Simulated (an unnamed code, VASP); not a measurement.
## One calculation of Ge, two programs

```
CELL_PARAMETERS angstrom
4.02269 0.00000 0.00000
-2.01134 3.48375 0.00000
0.00000 0.00000 18.86852
ATOMIC_POSITIONS crystal
Ge 0.33333 0.66667 0.27476
Ge 0.66667 0.33333 0.23849
Ge 0.44444 0.88889 0.53626
Ge 0.77778 0.55556 0.50000
```

Alike in both runs: task single point; functional PBE; dispersion D3(BJ); k mesh 9 × 9 × 1; occupations gaussian, width 0.1 eV; no spin polarisation.

|  | VASP | unnamed code |
| --- | --- | --- |
| version | VASP 6.6.1 | unnamed code |
| potentials or method | VASP PAW PBE potentials, release 64 (Ge_d) | scalar-relativistic, plane waves, PAW |
| plane-wave cutoff (eV) | 520 | 420 |
| valence electrons in the cell | 56 | 56 |

The unnamed code gave:

```
gap on the k mesh at the Fermi level (eV) : 0.35
least direct gap on the mesh (eV)         : 0.35
rms of the force components (eV/Å)        : 0.043
```

Q: What did VASP give for the same quantities?

A: gap on the k mesh at the Fermi level (eV): 0.35; least direct gap on the mesh (eV): 0.35; rms of the force components (eV/Å): 0.042.

Atom by atom the forces differ by 0.001 eV/Å (rms over components).

Run times:

- unnamed code: 8.3 s of wall time on 1 thread of an Intel Xeon 6975P-C (Granite Rapids), started by `dft run input.yaml --threads 1 --pin off --max-ram 3072MiB --backend cpu --events-out ev --progress --plain --runs-dir out`.

Each time is that of a single run on a host shared with other jobs, which can slow it. A time includes anything else that the run computed. The unnamed code was a development build.
